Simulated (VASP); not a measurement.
# Na4ICl3 (F-43m) in VASP: single point with PBE

Aim: the single point of Na4ICl3 with PBE.

Everything below comes from runs of VASP 6.6.1. Logs are shortened: lines on timing, memory, paths and dates and some standing lists are left out, and cuts for length are marked.

## (1) The cell of the first run

It takes space group F-43m (No. 216, cubic). Conventional cell: a = 11.385 Å, b = 11.385 Å, c = 11.385 Å, α = 90.00°, β = 90.00°, γ = 90.00°. Na (site symmetry 3m) has 2 Cl at 2.46 to 2.47 Å within 3.3 Å. Cl (site symmetry -43m) has 4 Na at 2.46 Å within 3.3 Å. Within 3.3 Å of Cl (site symmetry -43m) lie 4 Na at 2.47 Å.

The cell was generated, and may not be a known phase.

## (2) Single point, PBE

INCAR reads:

```
SYSTEM = Na4ICl3
PREC = Accurate ; ENCUT = 500
EDIFF = 1E-6 ; ISMEAR = 0
SIGMA = 0.15 ; LREAL = .FALSE.
LASPH = .TRUE. ; NELM = 120
ALGO = Normal ; ISIF = 2
LWAVE = .FALSE. ; LCHARG = .FALSE.
GGA = PE ; NBANDS = 38
GGA_COMPAT = .FALSE.
```

KPOINTS reads:

```
regular mesh
0
G
  2 2 2
  0 0 0
```

POSCAR reads:

```
Na4ICl3
1.0
    0.0000000000      5.6925193784      5.6925193784
    5.6925193784      0.0000000000      5.6925193784
    5.6925193784      5.6925193784      0.0000000000
Na I Cl
4 1 3
Direct
    0.3750256756      0.3750256756      0.3750256756
    0.3750256756      0.3750256756      0.8749229731
    0.3750256756      0.8749229731      0.3750256756
    0.8749229731      0.3750256756      0.3750256756
    0.7500000000      0.7500000000      0.7500000000
    0.0000000000      0.0000000000      0.0000000000
    0.5000000000      0.5000000000      0.5000000000
    0.2500000000      0.2500000000      0.2500000000
```

Potentials or basis: VASP PAW PBE potentials, release 64 (Na_pv, I, Cl).

Run with:

```
> cat potpaw_PBE.64/Na_pv/POTCAR potpaw_PBE.64/I/POTCAR potpaw_PBE.64/Cl/POTCAR > POTCAR
> mpirun -np 1 vasp_std > vasp.out
```

OUTCAR:

```text
SYSTEM = Na4ICl3
   PREC = Accurate
   ENCUT = 500
   EDIFF = 1E-6
   ISMEAR = 0
   LREAL = .FALSE.
   LASPH = .TRUE.
   NELM = 120
   ISIF = 2
   GGA = PE

 ion  position               nearest neighbor table
   1  0.375  0.375  0.375-   7 2.46   8 2.47
   2  0.375  0.375  0.875-   7 2.46   8 2.47
   3  0.375  0.875  0.375-   7 2.46   8 2.47
   4  0.875  0.375  0.375-   7 2.46   8 2.47
   5  0.750  0.750  0.750-
   6  0.000  0.000  0.000-
   7  0.500  0.500  0.500-   2 2.46   3 2.46   4 2.46   1 2.46
   8  0.250  0.250  0.250-   1 2.47   2 2.47   3 2.47   4 2.47

  LATTYP: Found a face centered cubic cell.
 ALAT       =    11.3850387568

  Lattice vectors:

 A1 = (   0.0000000000,   5.6925193784,   5.6925193784)
 A2 = (   5.6925193784,   0.0000000000,   5.6925193784)
 A3 = (   5.6925193784,   5.6925193784,   0.0000000000)

Analysis of symmetry for initial positions (statically):
=====================================================================
 Subroutine PRICEL returns:
 Original cell was already a primitive cell.

 Routine SETGRP: Setting up the symmetry group for a
 face centered cubic supercell.

 Subroutine GETGRP returns: Found 24 space group operations
 (whereof 24 operations were pure point group operations)
 out of a pool of 48 trial point group operations.

The static configuration has the point symmetry T_d .

Analysis of symmetry for dynamics (positions and initial velocities):
=====================================================================
 Subroutine PRICEL returns:
 Original cell was already a primitive cell.

 Routine SETGRP: Setting up the symmetry group for a
 face centered cubic supercell.

 Subroutine GETGRP returns: Found 24 space group operations
 (whereof 24 operations were pure point group operations)
 out of a pool of 48 trial point group operations.

The dynamic configuration has the point symmetry T_d .

 Subroutine INISYM returns: Found 24 space group operations
 (whereof 24 operations are pure point group operations),
 and found     1 'primitive' translations

----------------------------------------------------------------------------------------

                                     Primitive cell

  volume of cell :     368.9296

  direct lattice vectors                    reciprocal lattice vectors
     0.000000000  5.692519378  5.692519378    -0.087834571  0.087834571  0.087834571
     5.692519378  0.000000000  5.692519378     0.087834571 -0.087834571  0.087834571
     5.692519378  5.692519378  0.000000000     0.087834571  0.087834571 -0.087834571

  length of vectors
     8.050438109  8.050438109  8.050438109     0.152133940  0.152133940  0.152133940

  position of ions in fractional coordinates (direct lattice)
     0.375025676  0.375025676  0.375025676
     0.375025676  0.375025676  0.874922973
     0.375025676  0.874922973  0.375025676
     0.874922973  0.375025676  0.375025676
     0.750000000  0.750000000  0.750000000
     0.000000000  0.000000000  0.000000000
     0.500000000  0.500000000  0.500000000
     0.250000000  0.250000000  0.250000000

  ion indices of the primitive-cell ions
   primitive index   ion index
                 1           1
                 2           2
                 3           3
                 4           4
                 5           5
                 6           6
                 7           7
                 8           8

----------------------------------------------------------------------------------------

 KPOINTS: regular mesh

Automatic generation of k-mesh.
 Grid dimensions read from file:
 generate k-points for:    2    2    2

 Generating k-lattice:

  Cartesian coordinates                     Fractional coordinates (reciprocal lattice)
    -0.043917286  0.043917286  0.043917286     0.500000000  0.000000000  0.000000000
     0.043917286 -0.043917286  0.043917286     0.000000000  0.500000000  0.000000000
     0.043917286  0.043917286 -0.043917286     0.000000000  0.000000000  0.500000000

  Length of vectors
     0.076066970  0.076066970  0.076066970

  Shift w.r.t. Gamma in fractional coordinates (k-lattice)
     0.000000000  0.000000000  0.000000000

 Subroutine IBZKPT returns following result:
 ===========================================

 Found      3 irreducible k-points:

 Following reciprocal coordinates:
            Coordinates               Weight
  0.000000  0.000000  0.000000      1.000000
  0.500000  0.000000  0.000000      4.000000
  0.500000  0.500000  0.000000      3.000000
   k-points           NKPTS =      3   k-points in BZ     NKDIM =      3   number of bands    NBANDS=     38
   number of dos      NEDOS =    301   number of ions     NIONS =      8
   total plane-waves  NPLWV = 216000
   dimension x,y,z NGX =    60 NGY =   60 NGZ =   60
   dimension x,y,z NGXF=   120 NGYF=  120 NGZF=  120
   ions per type =               4   1   3
   NGX,Y,Z   is equivalent  to a cutoff of  12.39, 12.39, 12.39 a.u.
   NGXF,Y,Z  is equivalent  to a cutoff of  24.78, 24.78, 24.78 a.u.
 SYSTEM =  Na4ICl3
   PREC   = accura    normal or accurate (medium, high low for compatibility)
   ISTART =      0    job   : 0-new  1-cont  2-samecut
   ICHARG =      2    charge: 1-file 2-atom 10-const
   ISPIN  =      1    spin polarized calculation?
   LNONCOLLINEAR =      F non collinear calculations
   LSORBIT =      F    spin-orbit coupling
   LASPH  =      T    aspherical Exc in radial PAW
   ENCUT  =  500.0 eV  36.75 Ry    6.06 a.u.  14.68 14.68 14.68*2*pi/ulx,y,z
   NELM   =    120;   NELMIN=  2; NELMDL= -5     # of ELM steps
   EDIFF  = 0.1E-05   stopping-criterion for ELM
   LREAL  =      F    real-space projection
   EDIFFG = 0.1E-04   stopping-criterion for IOM
   NSW    =      0    number of steps for IOM
   IBRION =     -1    ionic relax: 0-MD 1-quasi-New 2-CG
   NFREE  =      0    steps in history (QN), initial steepest desc. (CG)
   ISIF   =      2    stress and relaxation
   ISYM   =      2    0-nonsym 1-usesym 2-fastsym
   POTIM  = 0.5000    time-step for ionic-motion
   TEBEG  =    0.0;   TEEND  =   0.0 temperature during run
   PSTRESS=    0.0 pullay stress
   NELECT =      56.0000    total number of electrons
   NUPDOWN=      -1.0000    fix difference up-down
   EMIN   =  10.00;   EMAX   =-10.00  energy-range for DOS
   EFERMI =   0.00;   METHOD = LEGACY
   ISMEAR =     0;   SIGMA  =   0.15  broadening in eV -4-tet -1-fermi 0-gaus
   EFERMI_NEDOS =   21; number of points for ismear=-14 and -15
   IALGO  =     38    algorithm
   IMIX   =      4    mixing-type and parameters
     AMIX     =   0.40;   BMIX     =  1.00
     AMIX_MAG =   1.60;   BMIX_MAG =  1.00
  volume/ion in A,a.u.               =      46.12       311.21
  Fermi-wavevector in a.u.,A,eV,Ry     =   0.873286  1.650271 10.376182  0.762628
  Thomas-Fermi vector in A             =   1.992655
   LORBIT       =      0    0 simple, 1 ext, 2 COOP (PROOUT), +10 PAW based schemes
   GGA     = PE    functional components
   LHFCALC =     F    Hartree Fock is set to
   AEXX    =    0.0000 exact exchange contribution
   IVDW    =     0    specifies the selected vdW correction
   LEPSILON=     F    determine dielectric tensor
   LRPA    =     F    only Hartree local field effects (RPA)
 non-spin polarized calculation
 Gauss-broadening in eV      SIGMA  =   0.15
  energy-cutoff  :      500.00
  volume of cell :      368.93
 maximum number of plane-waves:      9390
 NGX is ok and might be reduce to    60

 number of electron      55.9999968 magnetization

 Free energy of the ion-electron system (eV)
  ---------------------------------------------------
  ext. energy  EPLUGINS =         0.00000000
  ---------------------------------------------------
  free energy    TOTEN  =       -21.45498723 eV

  energy without entropy =      -21.45498723  energy(sigma->0) =      -21.45498723

 E-fermi :  -0.4524     XC(G=0):  -5.6369

 val. band max:       -1.2155581217   @ k =   0.5000   0.5000   0.0000
 cond. band min:       0.5476187607   @ k =   0.0000   0.0000   0.0000
 fundamental gap:      1.7631768824
 Fermi energy:        -0.4523661900

 k-point     1 :       0.0000    0.0000    0.0000
  band No.  band energies     occupation
      1     -25.7598      2.00000
      2     -25.7336      2.00000
      3     -25.7336      2.00000
      4     -25.7336      2.00000
      5     -25.7327      2.00000
      6     -25.7327      2.00000
[... 30 lines left out ...]
     37       4.0101      0.00000
     38       5.4176      0.00000

 k-point     2 :       0.5000    0.0000    0.0000
  band No.  band energies     occupation
      1     -25.7471      2.00000
      2     -25.7331      2.00000
      3     -25.7331      2.00000
      4     -25.7321      2.00000
      5     -25.7310      2.00000
      6     -25.7310      2.00000
[... 30 lines left out ...]
     37       4.4997      0.00000
     38       4.8616      0.00000

 k-point     3 :       0.5000    0.5000    0.0000
  band No.  band energies     occupation
      1     -25.7357      2.00000
      2     -25.7357      2.00000
      3     -25.7315      2.00000
      4     -25.7315      2.00000
      5     -25.7305      2.00000
      6     -25.7305      2.00000
[... 30 lines left out ...]
     37       4.8708      0.00000
     38       4.8708      0.00000

------------------------ aborting loop because EDIFF is reached ----------------------------------------

  FORCE on cell =-STRESS in cart. coord.  units (eV):
  Direction    XX          YY          ZZ          XY          YZ          ZX
  --------------------------------------------------------------------------------------
  -------------------------------------------------------------------------------------
  Total        1.0331726      1.0331726      1.0331726     -0.0000000     -0.0000000      0.0000000
  in kB        4.4868330      4.4868330      4.4868330     -0.0000000     -0.0000000      0.0000000
  external PRESSURE =       4.4868330 kB  Pullay stress =       0.0000000 kB

 VOLUME and BASIS-vectors are now :
 -----------------------------------------------------------------------------
  energy-cutoff  :      500.00
  volume of cell :      368.93
      direct lattice vectors                 reciprocal lattice vectors
     0.000000000  5.692519378  5.692519378    -0.087834571  0.087834571  0.087834571
     5.692519378  0.000000000  5.692519378     0.087834571 -0.087834571  0.087834571
     5.692519378  5.692519378  0.000000000     0.087834571  0.087834571 -0.087834571

 POSITION                                       TOTAL-FORCE (eV/Angst)
 -----------------------------------------------------------------------------------
      4.26968      4.26968      4.26968         0.000095      0.000095      0.000095
      7.11536      7.11536      4.26968        -0.000095     -0.000095      0.000095
      7.11536      4.26968      7.11536        -0.000095      0.000095     -0.000095
      4.26968      7.11536      7.11536         0.000095     -0.000095     -0.000095
      8.53878      8.53878      8.53878         0.000000      0.000000      0.000000
      0.00000      0.00000      0.00000         0.000000      0.000000      0.000000
      5.69252      5.69252      5.69252         0.000000      0.000000      0.000000
      2.84626      2.84626      2.84626         0.000000      0.000000      0.000000
 -----------------------------------------------------------------------------------
    total drift:                                0.000000      0.000000      0.000000

  FREE ENERGIE OF THE ION-ELECTRON SYSTEM (eV)
  ---------------------------------------------------
  free  energy   TOTEN  =       -21.4549872320 eV

  energy  without entropy=      -21.4549872320  energy(sigma->0) =      -21.45498723
```

Wall time 1.8 min (1 thread of Intel Xeon (Emerald Rapids), shared host); peak memory 0.51 GiB.

What came out:

```
Free energy            : -21.4550 eV
Pressure               : 0.4 GPa
Band gap on the k mesh : 1.76 eV (least direct gap 1.85 eV)
```

Levels at points of the mesh, in eV from the valence-band top:
```
           k point  band 25  band 26  band 27  band 28  band 29  band 30  band 31  band 32
(0.00, 0.00, 0.00)    -0.39    -0.08    -0.08    -0.08     1.76     4.37     4.37     4.92
(0.50, 0.00, 0.00)    -0.43    -0.06    -0.04    -0.04     2.86     3.30     4.57     4.57
(0.50, 0.50, 0.00)    -0.41    -0.16     0.00     0.00     3.09     3.28     4.20     4.23
```

Caveat: the k points lie up to 0.48 Å⁻¹ apart; spin-orbit coupling is left out, which moves the levels of the heavy elements. A k mesh can miss the band edges.
